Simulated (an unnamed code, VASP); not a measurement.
## One calculation of CdS4, two programs

```xyz
5
Lattice="-3.0316 3.0316 3.0316 3.0316 -3.0316 3.0316 3.0316 3.0316 -3.0316" Properties=species:S:1:pos:R:3 pbc="T T T"
Cd    0.0000    0.0000    0.0000
S     1.5158    1.5158   -1.5158
S     1.5158   -1.5158    1.5158
S    -1.5158    1.5158    1.5158
S     1.5158    1.5158    1.5158
```

Change from the starting cell: species swapped into the MnGa4 type (Im-3m, No. 229).

Alike in both runs: functional PBE; k mesh 10 × 10 × 10; occupations gaussian, width 0.1 eV; no spin polarisation.

The unnamed code relaxed the structure, and its values are those at the end. VASP's run is a single point on that final structure, the one shown.

```csv
,VASP,unnamed code
version,VASP 6.6.1,unnamed code
potentials or method,"VASP PAW PBE potentials, release 64 (Cd, S)","scalar-relativistic, plane waves, PAW"
plane-wave cutoff (eV),520,420
valence electrons in the cell,36,44
```

|  | VASP | unnamed code | unnamed code less VASP |
| --- | --- | --- | --- |
| gap on the k mesh at the Fermi level (eV) | none | none | - |
| pressure (GPa) | 0.3 | 0.0 | -0.26 |

A gap of «none» marks a metal or a gap that the smearing closes. The functional is the same, so the differences come from potentials, cutoffs and numerics. VASP's potentials hold 36 valence electrons a cell and the unnamed code's 44, so a difference there can come from the potentials and not from the codes.

Run times:

|  | unnamed code | VASP |
| --- | --- | --- |
| wall time | 35 s | not given |
| run on | 1 thread | 1 core |
| processor | Intel Xeon Platinum 8259CL (Skylake/Cascade Lake) | Intel Xeon 6975P-C (Granite Rapids) |
| launch command | `dft run input.yaml --threads 1 --pin off --max-ram 2560MiB --backend cpu --events-out ev --progress --plain --runs-dir out` | `mpirun -np 1 vasp_std > vasp.out` |

Each time is that of a single run on a host shared with other jobs, which can slow it. The unnamed code's time covers its whole relaxation, of 5 steps. The unnamed code was a development build.
